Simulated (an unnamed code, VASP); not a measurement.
**One calculation of WSe2, two programs**

```
W Se
1.0
     3.29859    0.00000    0.00000
    -1.64930    2.85666    0.00000
     0.00000    0.00000   13.64370
W Se
2 4
Direct
  0.33333 0.66667 0.25000
  0.66667 0.33333 0.75000
  0.33333 0.66667 0.62779
  0.66667 0.33333 0.12779
  0.33333 0.66667 0.87221
  0.66667 0.33333 0.37221
```

Change from the starting cell: volume scaled by 0.985, atoms relaxed by PAW.

Alike in both runs: functional r2SCAN; k mesh 6 × 6 × 2; no spin polarisation.

The unnamed code relaxed the structure, and its values are those at the end. VASP's run is a single point on that final structure, the one shown.

|  | VASP | unnamed code |
| --- | --- | --- |
| version | VASP 6.6.1 | unnamed code |
| potentials or method | VASP PAW PBE potentials, release 64 (W_sv, Se) | PAW with the unnamed code's default frozen-core files, scalar-relativistic |
| plane-wave cutoff (eV) | 520 | 500 |
| occupations | gaussian, width 0.01 eV | fixed |
| valence electrons in the cell | 52 | 92 |

|  | VASP | unnamed code | unnamed code less VASP |
| --- | --- | --- | --- |
| pressure (GPa) | 1.2 | 0.9 | -0.32 |
| rms of the force components (eV/Å) | 0.021 | 0.000 | -0.0211 |

VASP's potentials were made for PBE, not for r2SCAN. VASP's potentials hold 52 valence electrons a cell and the unnamed code's 92, so a difference there can come from the potentials and not from the codes. The unnamed code's warnings: stress scf threshold loose.

Neither program's run includes spin-orbit coupling.

How long it took:

|  | unnamed code | VASP |
| --- | --- | --- |
| wall time | 16 s | not given |
| run on | 2 threads | 1 core |
| processor | Intel Xeon 6975P-C (Granite Rapids) | Intel Xeon Platinum 8259CL (Skylake/Cascade Lake) |
| launch command | `dft run input.yaml --threads 2 --pin off --max-ram 6144MiB --backend cpu --events-out ev --progress --plain --runs-dir out` | `mpirun -np 1 vasp_std > vasp.out` |

Each run was timed once on a host shared with other jobs, which can slow it. The unnamed code's time covers its whole relaxation, of 5 steps. The unnamed code was a development build. These times show the scale of the cost.
